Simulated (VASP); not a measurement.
Write the native input for VASP 6.6.1 that does the following.

| Quantity | Value |
| --- | --- |
| Task | single point |
| Functional | PBEsol |
| Potentials or basis | VASP PAW PBE potentials, release 64 (Mo_sv) |
| Cutoff | 400 eV |
| k mesh | 10 × 10 × 1 |
| Occupations | methfessel-paxton, width 0.1 eV |
| Spin | no spin polarisation |
| Dipole correction | yes |
| Further INCAR settings | ALGO = Normal; EDIFF = 1e-06; NBANDS = 36; NELMDL = -8 |

The structure of Mo lies in POSCAR:

```
Mo
1.0
    3.1917956153      0.0000000000      0.0000000000
    0.0000000000      3.1917956153      0.0000000000
    0.0000000000      0.0000000000     24.7743344361
Mo
4
Direct
    0.0000000000      0.0000000000      0.5613591307
    0.5000000000      0.5000000000      0.6185306880
    0.0000000000      0.0000000000      0.6846969868
    0.5000000000      0.5000000000      0.7369943408
```

One way to write it, as run:

INCAR

```
ALGO = Normal
DIPOL = 0.5 0.5 0.650
EDIFF = 1E-6
ENCUT = 400
GGA = PS
GGA_COMPAT = False
IDIPOL = 3
ISIF = 2
ISMEAR = 1
LASPH = True
LCHARG = True
LDIPOL = True
LELF = True
LREAL = False
LVACPOTAV = True
LVHAR = True
LWAVE = False
NBANDS = 36
NELM = 120
NELMDL = -8
PREC = Accurate
SIGMA = 0.1
```

KPOINTS

```
k-points
0
Gamma
  10 10 1
```

Potentials or basis: VASP PAW PBE potentials, release 64 (Mo_sv).

Launch:

```sh
$ cat potpaw_PBE.64/Mo_sv/POTCAR > POTCAR
$ mpirun -np 1 vasp_std > vasp.out
```

It gave:

```yaml
Largest_force: 1.298 eV/Å
Band_gap_on_the_k_mesh: zero (bands 28 and 29 overlap by 1.63 eV)
```

Caveat: the PAW data sets were made with another functional, which shifts forces and pressure a little.

Wall time 4.4 min on 1 thread of Intel Xeon 8481C (shared host), peak memory 0.33 GiB.
